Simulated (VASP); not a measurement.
## Co3NiGe4: single point with PBE

Co3NiGe4:

```
CELL_PARAMETERS angstrom
3.28848 1.89861 2.69271
-3.28848 1.89861 2.69271
0.00000 -3.79721 2.69271
ATOMIC_POSITIONS crystal
Co 0.86018 0.36607 0.13503
Co 0.13503 0.86018 0.36607
Co 0.36607 0.13503 0.86018
Ni 0.63726 0.63726 0.63726
Ge 0.33714 0.33714 0.33714
Ge 0.16104 0.66013 0.84315
Ge 0.84315 0.16104 0.66013
Ge 0.66013 0.84315 0.16104
```

```json
{"Program": "VASP 6.6.1", "Task": "single point", "Functional": "PBE", "Potentials or basis": "VASP PAW PBE potentials, release 64 (Co, Ni, Ge_d)", "Cutoff": "520 eV", "k mesh": "6 × 6 × 6", "Occupations": "gaussian, width 0.1 eV", "Spin": "no spin polarisation"}
```

- Pressure: 0.2 GPa
- Largest force: 0.010 eV/Å
- Band gap on the k mesh: zero (an odd number of electrons rules out a gap without spin polarisation)

Forces on the atoms (eV/Å):
```
Co   0.004 -0.008 -0.003
Co   0.005  0.007 -0.003
Co  -0.009  0.001 -0.003
Ni   0.000  0.000  0.008
Ge   0.000  0.000 -0.001
Ge  -0.002 -0.008  0.001
Ge   0.007  0.002  0.001
Ge  -0.006  0.005  0.001
```

Levels at points of the mesh, in eV from the Fermi level:
| k point | band 43 | band 44 | band 45 | band 46 | band 47 | band 48 | band 49 | band 50 |
| --- | --- | --- | --- | --- | --- | --- | --- | --- |
| (0.00, 0.00, 0.00) | -0.93 | -0.93 | -0.53 | -0.53 | -0.31 | 1.13 | 1.44 | 1.44 |
| (0.50, 0.00, 0.00) | -0.95 | -0.93 | -0.81 | -0.74 | 0.45 | 0.48 | 0.53 | 0.61 |
| (0.50, 0.50, 0.00) | -1.32 | -1.07 | -0.41 | -0.39 | -0.20 | 0.07 | 0.88 | 1.06 |
| (0.50, 0.50, 0.50) | -1.25 | -1.17 | -0.72 | -0.72 | -0.47 | -0.40 | 3.98 | 4.02 |

It took 3.8 min on 1 thread of Intel(R) Xeon(R) Platinum 8259CL CPU @ 2.50GHz (Skylake/Cascade Lake) (shared host), peak memory 0.33 GiB.

Caveat: the run has no spin polarisation. Spin polarisation is off, so any magnetic state and its effect on volume and gap are missing.
